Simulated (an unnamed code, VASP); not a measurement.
# One calculation of TaBiO, two programs

```
Ta Bi O
1.0
     3.34512    0.00000    0.00000
     0.00000    3.34512    0.00000
     0.00000    0.00000    8.50259
Ta Bi O
2 2 2
Direct
  0.00000 0.50000 0.66477
  0.50000 0.00000 0.33523
  0.50000 0.00000 0.90263
  0.00000 0.50000 0.09737
  0.00000 0.50000 0.37641
  0.50000 0.00000 0.62359
```

Change from the starting cell: species swapped into the TaMoN type (P4/nmm, No. 129).

Alike in both runs: task single point; functional PBE; k mesh 6 × 6 × 2; occupations gaussian, width 0.1 eV; no spin polarisation.

|  | VASP | unnamed code |
| --- | --- | --- |
| version | VASP 6.6.1 | unnamed code |
| potentials or method | VASP PAW PBE potentials, release 64 (Ta_pv, Bi_d, O) | scalar-relativistic, plane waves, PAW |
| plane-wave cutoff (eV) | 520 | 420 |
| valence electrons in the cell | 64 | 68 |

|  | VASP | unnamed code | unnamed code less VASP |
| --- | --- | --- | --- |
| gap on the k mesh at the Fermi level (eV) | none | none | - |
| pressure (GPa) | 13.9 | 13.8 | -0.09 |
| traceless stress, the component that is largest in VASP (GPa) | 14.02 | 14.05 | +0.028 |
| rms of the force components (eV/Å) | 1.585 | 1.586 | +0.0016 |

Atom by atom the forces differ by 0.003 eV/Å (rms over components). A gap of «none» marks a metal or a gap that the smearing closes. With one functional, cell and mesh, what is left measures potentials, basis and numerics. VASP's potentials hold 64 valence electrons a cell and the unnamed code's 68, so a difference there can come from the potentials and not from the codes.

The k mesh is coarse, so the values compare programs but aren't converged. Spin-orbit coupling is off throughout.

Run times:

- unnamed code: 5.3 s of wall time on 1 thread of an Arm Neoverse V1, started by `dft run input.yaml --threads 1 --pin off --max-ram 2560MiB --backend cpu --events-out ev --progress --plain --runs-dir out`.

Each run was timed once on a shared host, so it is rough. A run may also have computed things that aren't shown. The unnamed code was a development build.
